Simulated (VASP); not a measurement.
TePtS3:

```
Te Pt S
1.0
     4.88684    0.00000    0.00000
     0.00000    4.88684    0.00000
     0.00000    0.00000    4.88684
Te Pt S
1 1 3
Direct
  0.00000 0.00000 0.00000
  0.50000 0.50000 0.50000
  0.50000 0.00000 0.50000
  0.00000 0.50000 0.50000
  0.50000 0.50000 0.00000
```

The cell was generated, and may not be a known phase.

| Item | Value |
| --- | --- |
| Program | VASP 6.6.1 |
| Task | relaxation of cell and atoms |
| Functional | PBE |
| Potentials or basis | VASP PAW PBE potentials, release 64 (Te, Pt, S) |
| Cutoff | 600 eV |
| k mesh | 4 × 4 × 4 |
| Occupations | gaussian, width 0.1 eV |
| Spin | no spin polarisation |

At the start: pressure -7.9 GPa; volume 23.34 Å³/atom.

Q: Where does the relaxation end?

A: Over 3 steps the energy falls by 70.3 meV/atom and the volume is 20.82 Å³/atom (-10.8 %); space group Pm-3m (No. 221, to 0.1 Å) before and after.

The path:
```csv
step,energy change (eV),largest force (eV/Å),pressure (GPa),volume (Å³)
1,0.0000,0.0000,-7.88,116.70
2,-0.2497,0.0000,6.02,98.36
3,-0.3515,0.0000,-0.01,104.09
```

Final structure:
```
CELL_PARAMETERS angstrom
4.70404 0.00000 0.00000
0.00000 4.70404 0.00000
0.00000 0.00000 4.70404
ATOMIC_POSITIONS crystal
Te 0.00000 0.00000 0.00000
Pt 0.50000 0.50000 0.50000
S 0.50000 0.00000 0.50000
S 0.00000 0.50000 0.50000
S 0.50000 0.50000 0.00000
```

Time and hardware: the PBE cell relaxation behind this (5 atoms in its input) needed 58 s of wall time on one MPI rank of Intel Xeon Platinum 8488C (Sapphire Rapids). Command: `mpirun -np 1 vasp_std > vasp.out`. The host was shared with other jobs.
